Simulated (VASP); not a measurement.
# Al15ZnO24 (a cell with a defect) in VASP: further runs

Runs on Al15ZnO24 (a cell with a defect). Level: PBE. Tasks: single point.

Program: VASP 6.6.1. These are calculated values, not measurements. Logs are shortened: lines on timing, memory, paths and dates and some standing lists are left out, and cuts for length are marked.

### Step 1. The cell of the first run

The cell holds a defect, 40 atoms: a = 5.181 Å, b = 10.361 Å, c = 10.361 Å, α = 55.29°, β = 55.29°, γ = 55.29°.

### Step 2. Single point, PBE

INCAR

```
PREC     = Accurate       # precision mode
ENCUT    = 520            # plane-wave cutoff, eV
EDIFF    = 1E-6           # SCF threshold, eV
ISMEAR   = 0              # smearing method
SIGMA    = 0.01           # smearing width, eV
LREAL    = Auto         
LASPH    = True           # aspherical terms in the spheres
NELM     = 120            # most SCF steps
ALGO     = Normal         # electronic algorithm
ISIF     = 2              # what is computed and relaxed
LWAVE    = False          # write WAVECAR
LCHARG   = False          # write CHGCAR
GGA      = PE             # functional
NELECT   = 202.0        
NBANDS   = 126            # bands
GGA_COMPAT= False
```

KPOINTS

```
Automatic mesh
0
Gamma
  1 1 1
  0.25 0.25 0.25
```

POSCAR

```
Al15ZnO24
1.0
    2.4039417622      1.3879164235      4.3742070937
   -4.8078835245      2.7758328471      8.7484141875
    0.0000000000     -5.5516656942      8.7484141875
Al Zn O
15 1 24
Direct
    0.6557680901      0.3262477939      0.3280260685
    0.1449789833      0.0757185467      0.0736245587
    0.3480887165      0.1765286693      0.1752343222
    0.6436579904      0.3234235660      0.8259553763
    0.8441508447      0.4280460240      0.9273382179
    0.1468451086      0.0759771965      0.5722443722
    0.3559776730      0.1736865624      0.6747837512
    0.6427134403      0.8269228556      0.3230951706
    0.8504965303      0.9261867743      0.4259682820
    0.1394439030      0.5724925765      0.0782757869
    0.3437601138      0.6779629140      0.1752173199
    0.6449480078      0.8232780421      0.8243205282
    0.8511300006      0.9256100377      0.9250834020
    0.1507327761      0.5715595892      0.5722554868
    0.3469574816      0.6749327699      0.6786430472
    0.8696253335      0.4323166745      0.4337292807
    0.4433085594      0.0270550704      0.3738432274
    0.9451273303      0.1239772292      0.2773022464
    0.0579781302      0.3743516925      0.2118401928
    0.7467581935      0.2219921923      0.0276332376
    0.2829972434      0.2612627155      0.4751375253
    0.5500585525      0.4716265016      0.1264665994
    0.4408587369      0.0280521378      0.8752597668
    0.9409276558      0.1246730533      0.7789017728
    0.0500684603      0.3745517728      0.7219791967
    0.7535057412      0.2108490868      0.5319011936
    0.2458539299      0.2772862533      0.9705355067
    0.5234430088      0.4752073043      0.6408257551
    0.4165022156      0.5304640400      0.3746443739
    0.9386163181      0.6431217068      0.2619525488
    0.0548951084      0.8784068299      0.2206570790
    0.7446271560      0.7232595176      0.0272649587
    0.2476671636      0.7777610158      0.4717225897
    0.5546944910      0.9745863855      0.1226524385
    0.4384524057      0.5293126043      0.8778626630
    0.9325270619      0.6263615291      0.7804951334
    0.0542300535      0.8744287467      0.7220883262
    0.7470070719      0.7210054358      0.5274238806
    0.2490354864      0.7812454065      0.9680137204
    0.5566620931      0.9641396732      0.6278730661
```

Potentials or basis: VASP PAW PBE potentials, release 64 (Al, Zn, O).

Run with:

```sh
$ cat potpaw_PBE.64/Al/POTCAR potpaw_PBE.64/Zn/POTCAR potpaw_PBE.64/O/POTCAR > POTCAR
$ mpirun -np 1 vasp_std > vasp.out
```

OUTCAR:

```text
PREC = Accurate
   ENCUT = 520
   EDIFF = 1E-6
   ISMEAR = 0
   LREAL = Auto
   LASPH = True
   NELM = 120
   ISIF = 2
   GGA = PE
   NELECT = 202.0

 ion  position               nearest neighbor table
   1  0.656  0.326  0.328-  21 1.86  19 1.92  18 1.92  22 1.93  29 1.93  26 1.95   3 2.79  16 2.79
                             7 2.79  11 2.83  16 3.19   9 3.29   5 3.30
   2  0.145  0.076  0.074-  31 1.86  20 1.88  23 1.88  27 1.96  18 1.97  34 1.99   3 2.66   5 2.82
                             9 2.82  13 2.83  11 3.26   3 3.26   7 3.26
   3  0.348  0.177  0.175-  19 1.83  20 1.88  17 1.88  18 1.97  34 1.98  27 2.00   2 2.66   1 2.79
                             4 2.80   8 2.80  10 3.24   6 3.25   2 3.26
   4  0.644  0.323  0.826-  28 1.83  27 1.87  24 1.88  20 1.97  25 1.98  35 2.01   5 2.68   3 2.80
                            15 2.81   7 2.85  16 3.17  13 3.25   5 3.27
   5  0.844  0.428  0.927-  36 1.86  22 1.87  27 1.88  35 1.97  20 2.00  25 2.01   4 2.68  10 2.82
                             2 2.82  14 2.84  12 3.23   4 3.27   1 3.30
   6  0.147  0.076  0.572-  26 1.83  17 1.88  37 1.90  21 1.93  24 2.00  40 2.00   7 2.67   9 2.82
                            13 2.83  16 2.83   7 3.24   3 3.25  15 3.28
   7  0.356  0.174  0.675-  26 1.83  23 1.87  25 1.90  21 1.90  24 2.01  40 2.02   6 2.67   1 2.79
                            12 2.81   4 2.85   6 3.24  14 3.25   2 3.26
   8  0.643  0.827  0.323-  30 1.82  33 1.88  34 1.88  17 1.96  38 1.99  31 2.01   9 2.68   3 2.80
                            11 2.81  15 2.85  16 3.18   9 3.24  13 3.26
   9  0.850  0.926  0.426-  40 1.86  33 1.87  18 1.87  31 1.98  17 1.99  38 2.01   8 2.68   6 2.82
                             2 2.82  14 2.84   8 3.24  12 3.25   1 3.29
  10  0.139  0.572  0.078-  19 1.84  35 1.88  32 1.89  30 1.92  22 1.99  39 2.04  11 2.66   5 2.82
                            16 2.83  13 2.83   3 3.24  11 3.26  15 3.26
  11  0.344  0.678  0.175-  29 1.84  31 1.88  32 1.88  30 1.92  39 2.00  22 2.00  10 2.66   8 2.81
                            12 2.81   1 2.83  14 3.25  10 3.26   2 3.26
[... 32 lines left out ...]
  39  0.249  0.781  0.968-  12 1.85  13 1.86  11 2.00  10 2.04
  40  0.557  0.964  0.628-  12 1.84   9 1.86   6 2.00   7 2.02

  LATTYP: Found a base centered monoclinic cell.
 ALAT       =    14.1357249094
 B/A-ratio  =     0.6802457681
 C/A-ratio  =     0.3664920514
 COS(beta)  =    -0.1016821369

  Lattice vectors:

 A1 = (   7.2118252867,  -1.3879164236,  -4.3742070938)
 A2 = (   2.4039417622,   6.9395821177,  -4.3742070938)
 A3 = (   2.4039417622,   1.3879164235,   4.3742070937)

Analysis of symmetry for initial positions (statically):
=====================================================================
 Subroutine PRICEL returns:
 Original cell was already a primitive cell.

 Routine SETGRP: Setting up the symmetry group for a
 base centered monoclinic supercell.

 Subroutine GETGRP returns: Found  1 space group operations
 (whereof  1 operations were pure point group operations)
 out of a pool of  4 trial point group operations.

The static configuration has the point symmetry C_1 .

Analysis of symmetry for dynamics (positions and initial velocities):
=====================================================================
 Subroutine PRICEL returns:
 Original cell was already a primitive cell.

 Routine SETGRP: Setting up the symmetry group for a
 base centered monoclinic supercell.

 Subroutine GETGRP returns: Found  1 space group operations
 (whereof  1 operations were pure point group operations)
 out of a pool of  4 trial point group operations.

The dynamic configuration has the point symmetry C_1 .

 Subroutine INISYM returns: Found  1 space group operations
 (whereof  1 operations are pure point group operations),
 and found     1 'primitive' translations

----------------------------------------------------------------------------------------

                                     Primitive cell

  volume of cell :     350.2659

  direct lattice vectors                    reciprocal lattice vectors
     2.403941762  1.387916424  4.374207094     0.207991728  0.120084080  0.076204287
    -4.807883525  2.775832847  8.748414187    -0.103995864  0.060042040  0.038102144
     0.000000000 -5.551665694  8.748414187    -0.000000000 -0.120084080  0.038102144

  length of vectors
     5.180630820 10.361261640 10.361261640     0.251967931  0.125983966  0.125983966

  position of ions in fractional coordinates (direct lattice)
     0.655768090  0.326247794  0.328026069
     0.144978983  0.075718547  0.073624559
     0.348088717  0.176528669  0.175234322
     0.643657990  0.323423566  0.825955376
     0.844150845  0.428046024  0.927338218
     0.146845109  0.075977196  0.572244372
[... 32 lines left out ...]
     0.249035486  0.781245406  0.968013720
     0.556662093  0.964139673  0.627873066

  ion indices of the primitive-cell ions
   primitive index   ion index
[... 47 lines left out ...]
 SYSTEM =  unknown system
   PREC   = accura    normal or accurate (medium, high low for compatibility)
   ISTART =      0    job   : 0-new  1-cont  2-samecut
   ICHARG =      2    charge: 1-file 2-atom 10-const
   ISPIN  =      1    spin polarized calculation?
   LNONCOLLINEAR =      F non collinear calculations
   LSORBIT =      F    spin-orbit coupling
   LASPH  =      T    aspherical Exc in radial PAW
   ENCUT  =  520.0 eV  38.22 Ry    6.18 a.u.   9.63 19.27 19.27*2*pi/ulx,y,z
   NELM   =    120;   NELMIN=  2; NELMDL= -5     # of ELM steps
   EDIFF  = 0.1E-05   stopping-criterion for ELM
   LREAL  =      T    real-space projection
   EDIFFG = 0.1E-04   stopping-criterion for IOM
   NSW    =      0    number of steps for IOM
   IBRION =     -1    ionic relax: 0-MD 1-quasi-New 2-CG
   NFREE  =      0    steps in history (QN), initial steepest desc. (CG)
   ISIF   =      2    stress and relaxation
   ISYM   =      2    0-nonsym 1-usesym 2-fastsym
   POTIM  = 0.5000    time-step for ionic-motion
   TEBEG  =    0.0;   TEEND  =   0.0 temperature during run
   PSTRESS=    0.0 pullay stress
   NELECT =     202.0000    total number of electrons
   NUPDOWN=      -1.0000    fix difference up-down
   EMIN   =  10.00;   EMAX   =-10.00  energy-range for DOS
   EFERMI =   0.00;   METHOD = LEGACY
   ISMEAR =     0;   SIGMA  =   0.01  broadening in eV -4-tet -1-fermi 0-gaus
   EFERMI_NEDOS =   21; number of points for ismear=-14 and -15
   IALGO  =     38    algorithm
   IMIX   =      4    mixing-type and parameters
     AMIX     =   0.40;   BMIX     =  1.00
     AMIX_MAG =   1.60;   BMIX_MAG =  1.00
  volume/ion in A,a.u.               =       8.76        59.09
  Fermi-wavevector in a.u.,A,eV,Ry     =   1.362676  2.575085 25.264474  1.856886
  Thomas-Fermi vector in A             =   2.489145
   LORBIT       =      0    0 simple, 1 ext, 2 COOP (PROOUT), +10 PAW based schemes
   GGA     = PE    functional components
   LHFCALC =     F    Hartree Fock is set to
   AEXX    =    0.0000 exact exchange contribution
   IVDW    =     0    specifies the selected vdW correction
   LEPSILON=     F    determine dielectric tensor
   LRPA    =     F    only Hartree local field effects (RPA)
 non-spin polarized calculation
 Gauss-broadening in eV      SIGMA  =   0.01
  energy-cutoff  :      520.00
  volume of cell :      350.27
 maximum number of plane-waves:      9444
 NGX is ok and might be reduce to    40

 number of electron     202.0000000 magnetization

 Free energy of the ion-electron system (eV)
  ---------------------------------------------------
  ext. energy  EPLUGINS =         0.00000000
  ---------------------------------------------------
  free energy    TOTEN  =      -284.40663144 eV

  energy without entropy =     -284.40663144  energy(sigma->0) =     -284.40663144

 E-fermi :   6.2048     XC(G=0): -11.6248

 val. band max:        6.1436541343   @ k =   0.2500   0.2500   0.2500
 cond. band min:      12.1547270252   @ k =   0.2500   0.2500   0.2500
 fundamental gap:      6.0110728909
 Fermi energy:         6.2048479260

 k-point     1 :       0.2500    0.2500    0.2500
  band No.  band energies     occupation
      1     -13.3009      2.00000
      2     -12.3508      2.00000
      3     -12.3337      2.00000
      4     -12.2802      2.00000
      5     -12.2339      2.00000
      6     -12.1199      2.00000
[... 105 lines left out ...]
    112      15.4044      0.00000
    113      15.5384      0.00000
 [bands above 113 left out]

------------------------ aborting loop because EDIFF is reached ----------------------------------------

  FORCE on cell =-STRESS in cart. coord.  units (eV):
  Direction    XX          YY          ZZ          XY          YZ          ZX
  --------------------------------------------------------------------------------------
  -------------------------------------------------------------------------------------
  Total       19.5595667     19.3308577     18.2707170     -0.3944414     -0.1847526      0.0589093
  in kB       89.4688742     88.4227192     83.5734506     -1.8042440     -0.8450904      0.2694613
  external PRESSURE =      87.1550147 kB  Pullay stress =       0.0000000 kB

 VOLUME and BASIS-vectors are now :
 -----------------------------------------------------------------------------
  energy-cutoff  :      520.00
  volume of cell :      350.27
      direct lattice vectors                 reciprocal lattice vectors
     2.403941762  1.387916424  4.374207094     0.207991728  0.120084080  0.076204287
    -4.807883525  2.775832847  8.748414187    -0.103995864  0.060042040  0.038102144
     0.000000000 -5.551665694  8.748414187    -0.000000000 -0.120084080  0.038102144

 POSITION                                       TOTAL-FORCE (eV/Angst)
 -----------------------------------------------------------------------------------
      0.00787     -0.00533      8.59232        -0.001696      0.002146     -0.010237
     -0.01552      0.00266      1.94068         0.003341     -0.002045     -0.004538
     -0.01194      0.00029      4.59998         0.004344     -0.007581      0.011200
     -0.00767     -2.79431     12.87074         0.009312     -0.001056     -0.012982
     -0.02871     -2.78848     15.54995         0.003264     -0.003170      0.008198
     -0.01228     -2.76220      6.31324        -0.000920      0.002807     -0.008941
[... 32 lines left out ...]
     -3.15747     -2.85984     16.39258         0.001172      0.001979      0.000138
     -3.29729     -0.03685     16.36254         0.012448     -0.000489     -0.005461
 -----------------------------------------------------------------------------------
    total drift:                               -0.018117      0.003679     -0.012748

  FREE ENERGIE OF THE ION-ELECTRON SYSTEM (eV)
  ---------------------------------------------------
  free  energy   TOTEN  =      -284.4066314419 eV

  energy  without entropy=     -284.4066314419  energy(sigma->0) =     -284.40663144
```

Wall time 2.9 min (1 thread of Intel Xeon 8481C, shared host); peak memory 0.55 GiB.

Results:

* Free energy: -284.4066 eV
* Largest force: 0.059 eV/Å

Forces in eV/Å, atoms in the order of the input:
```
Al  -0.002  0.002 -0.010
Al   0.003 -0.002 -0.005
Al   0.004 -0.008  0.011
Al   0.009 -0.001 -0.013
Al   0.003 -0.003  0.008
Al  -0.001  0.003 -0.009
Al   0.002 -0.007  0.008
Al  -0.002  0.006 -0.010
Al  -0.011  0.010  0.011
Al  -0.004 -0.010 -0.002
Al   0.000  0.008  0.009
Al  -0.010 -0.001 -0.007
Al   0.000 -0.004  0.013
Al   0.007  0.002  0.004
Al  -0.005  0.002  0.012
Zn  -0.008 -0.003 -0.026
O    0.001 -0.004 -0.002
O    0.001 -0.001 -0.003
O    0.004  0.026 -0.013
O   -0.001 -0.001  0.000
O    0.053  0.001  0.022
O   -0.001 -0.002  0.000
O   -0.002 -0.002  0.000
O   -0.003 -0.003  0.005
O   -0.001 -0.003  0.004
O    0.019 -0.010 -0.016
O   -0.008  0.008 -0.002
O   -0.031 -0.048  0.017
O   -0.011  0.002 -0.007
O   -0.027  0.044  0.020
O    0.005 -0.002  0.000
O    0.008  0.001 -0.006
O   -0.004 -0.001 -0.001
O    0.003  0.003  0.000
O    0.000  0.003 -0.002
O    0.000 -0.001 -0.004
O    0.000  0.000 -0.006
O   -0.003 -0.006  0.004
O    0.001  0.002  0.000
O    0.012  0.000 -0.005
```

Levels at points of the mesh, in eV from the Fermi level:
| k point | band 97 | band 98 | band 99 | band 100 | band 101 | band 102 | band 103 | band 104 | band 105 | band 106 |
| --- | --- | --- | --- | --- | --- | --- | --- | --- | --- | --- |
| (0.25, 0.25, 0.25) | -0.86 | -0.76 | -0.68 | -0.24 | -0.06 | 5.95 | 7.76 | 8.45 | 8.52 | 8.62 |

Caveat: the k points lie up to 1.22 Å⁻¹ apart, too coarse for converged energies, forces and pressures; the cell carries a net charge on a neutralising background, which shifts energy and pressure; the cell is charged against a uniform background, so pressure and absolute levels hang on convention.

### Step 3. Single point, PBE

INCAR

```
PREC = Accurate
ENCUT = 520
EDIFF = 1E-6
ISMEAR = 0
SIGMA = 0.01
LREAL = Auto
LASPH = True
NELM = 120
ALGO = Normal
ISIF = 2
LWAVE = False
LCHARG = False
GGA = PE
NELECT = 200.0
NBANDS = 126
GGA_COMPAT = False
```

KPOINTS is that of step 2.

POSCAR

```
Al15ZnO24
1.0
    2.4039417600      1.3879164200      4.3742070900
   -4.8078835200      2.7758328500      8.7484141900
    0.0000000000     -5.5516656900      8.7484141900
Al Zn O
15 1 24
Direct
    0.6520706409      0.3249284415      0.3213174579
    0.1481029039      0.0732483863      0.0740602750
    0.3547643732      0.1741641853      0.1754269987
    0.6463779766      0.3233879149      0.8265719554
    0.8508557549      0.4256574249      0.9276576714
    0.1510840765      0.0721012308      0.5734671241
    0.3471272247      0.1743931491      0.6799477014
    0.6419371843      0.8288683462      0.3249298478
    0.8555178228      0.9259728999      0.4255265258
    0.1511475054      0.5745872292      0.0704486513
    0.3522420290      0.6803091892      0.1725853491
    0.6501358245      0.8249862773      0.8233197354
    0.8497421022      0.9278260193      0.9255652052
    0.1442054125      0.5748250942      0.5752946637
    0.3514909073      0.6770398283      0.6777074309
    0.8564041526      0.4286862581      0.4280827733
    0.4447577636      0.0276654783      0.3745707496
    0.9466723318      0.1249925751      0.2776282470
    0.0562131459      0.3773669153      0.2118993735
    0.7503748613      0.2218455729      0.0286836792
    0.2707784758      0.2672468459      0.4728212344
    0.5514325555      0.4731619556      0.1249645217
    0.4434460246      0.0275963798      0.8756276556
    0.9415929032      0.1266385649      0.7770277971
    0.0557382710      0.3751187932      0.7216927997
    0.7518954309      0.2136124063      0.5272787482
    0.2497921664      0.2773114937      0.9722295801
    0.5316548379      0.4749097006      0.6360710812
    0.4219481407      0.5280639898      0.3760605994
    0.9450476668      0.6384848376      0.2651955518
    0.0574049299      0.8762688369      0.2221562719
    0.7504713781      0.7222965158      0.0283518690
    0.2504875355      0.7772357666      0.4725611271
    0.5567683619      0.9730763975      0.1241757519
    0.4468854531      0.5284428401      0.8745665365
    0.9389554378      0.6254832844      0.7812889215
    0.0570131268      0.8745942923      0.7229099513
    0.7500363732      0.7214463781      0.5279410005
    0.2489007477      0.7801679405      0.9700866908
    0.5589531791      0.9689342570      0.6260850895
```

Potentials or basis: VASP PAW PBE potentials, release 64 (Al, Zn, O).

Run with:

```sh
$ cat potpaw_PBE.64/Al/POTCAR potpaw_PBE.64/Zn/POTCAR potpaw_PBE.64/O/POTCAR > POTCAR
$ mpirun -np 1 vasp_std > vasp.out
```

Run time: 5.5 min. Hardware: 1 thread of Intel Xeon (Emerald Rapids), shared host; peak memory 0.55 GiB.

Results (log left out):

| Quantity | Value |
| --- | --- |
| Free energy | -296.0584 eV |
| Largest force | 0.076 eV/Å |

Forces on the atoms (eV/Å):
```
Al  -0.004  0.000 -0.007
Al  -0.008  0.000 -0.007
Al   0.003 -0.007  0.022
Al  -0.004  0.006 -0.015
Al   0.007 -0.002  0.007
Al   0.003  0.003 -0.010
Al  -0.002  0.006  0.010
Al   0.001 -0.003 -0.011
Al  -0.003  0.008  0.007
Al  -0.005 -0.020 -0.006
Al   0.004 -0.013  0.008
Al   0.000  0.002 -0.002
Al   0.002  0.003  0.012
Al   0.010  0.011 -0.002
Al   0.003  0.000  0.000
Zn  -0.011 -0.008  0.007
O    0.003  0.002 -0.002
O    0.003  0.002 -0.001
O    0.009  0.040 -0.033
O    0.006 -0.002  0.005
O    0.069  0.001  0.028
O    0.000  0.000 -0.003
O   -0.005  0.000  0.000
O    0.005 -0.007 -0.002
O    0.002  0.000  0.000
O    0.016 -0.029 -0.019
O    0.001 -0.002 -0.013
O   -0.038 -0.057  0.032
O   -0.028  0.006 -0.029
O   -0.024  0.053  0.025
O    0.000 -0.001  0.004
O    0.009  0.000  0.003
O   -0.011  0.002 -0.004
O   -0.001  0.003 -0.007
O   -0.003 -0.004  0.007
O   -0.009 -0.005  0.000
O    0.001  0.006  0.002
O    0.003  0.003  0.005
O   -0.009  0.008 -0.003
O    0.005 -0.002 -0.005
```

Levels at points of the mesh, in eV from the Fermi level:
```csv
k point,band 96,band 97,band 98,band 99,band 100,band 101,band 102,band 103,band 104,band 105
"(0.25, 0.25, 0.25)",-0.46,-0.37,-0.30,-0.19,-0.03,0.03,6.59,8.41,9.17,9.22
```

Caveat: the k points lie up to 1.22 Å⁻¹ apart, too coarse for converged energies, forces and pressures; the cell carries a net charge on a neutralising background, which shifts energy and pressure; the cell is charged against a uniform background, so pressure and absolute levels hang on convention.
